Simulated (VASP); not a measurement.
Runs of VASP 6.6.1 on LiFeN. The structure is hexagonal, space group P-6m2 (No. 187). Conventional cell: a = 3.101 Å, b = 3.101 Å, c = 4.145 Å, α = 90.00°, β = 90.00°, γ = 120.00°. Within 2.8 Å of Li (site symmetry -6m2) lie 2 N at 2.07 Å and 6 Fe at 2.74 Å. Within 2.4 Å of Fe (site symmetry -6m2) lie 3 N at 1.79 Å. N (site symmetry -6m2) has 3 Fe at 1.79 Å and 2 Li at 2.07 Å within 2.4 Å. 

| level | U | k mesh | smearing | gap on the mesh (eV) | pressure (GPa) | moment (μB) |
| --- | --- | --- | --- | --- | --- | --- |
| PBE+U | Fe d U = 4.8 eV | 3 × 3 × 1 | methfessel-paxton 0.0094 eV | none | (c) | 3.55 |
| BLYP | - | 3 × 3 × 1 | gaussian 0.1 eV | none | 4.0 | 1.33 |
| PBE | - | 5 × 5 × 3 | fermi-dirac 0.0861733 eV | none | 0.7 | (b) |
| PBE | - | 3 × 3 × 1, shifted | gaussian 0.1 eV | none | 5.3 | 0.00 |
| PBEsol | - | 6 × 6 × 4 | gaussian 0.1 eV | none | (a) | 0.04 |
| PBE | - | 3 × 3 × 2, shifted | gaussian 0.1 eV | (d) | -0.9 | 0.00 |
| PBE | - | 3 × 3 × 1 | fermi-dirac 0.0861733 eV | none | -0.3 | 1.38 |

Alike in all rows: task single point; potentials or basis VASP PAW PBE potentials, release 64 (Li_sv, Fe, N); spin collinear, ferromagnetic start; cell as given; cutoff (eV) 750.

Problem. Estimate the missing entries.

Solution. (a) -4.5; (b) 0.41; (c) 16.2; (d) 0.16.

Caveats: some runs use coarse meshes; a cell with one magnetic atom can't hold antiferromagnetic order, which such compounds often take (at least some runs); the PAW data sets were made with another functional, which shifts forces and pressure a little (at least some runs); a shifted mesh leaves out Γ, where band edges can lie (at least some runs).

A k mesh can miss the band edges.

A gap of «none» marks levels without a gap at the run's occupations.

Wall times with 3 atoms in the input: PBE+U single point, 22 s; BLYP single point, 35 s; PBEsol single point, 55 s; PBE single point (4 runs), 21 s to 3.5 min each. They ran on one MPI rank of Intel Xeon (Emerald Rapids) or Intel Xeon 8481C. Launch command: `mpirun -np 1 vasp_std > vasp.out`. Each time covers all that its run computed. The hosts were shared with other jobs, which can slow a run.
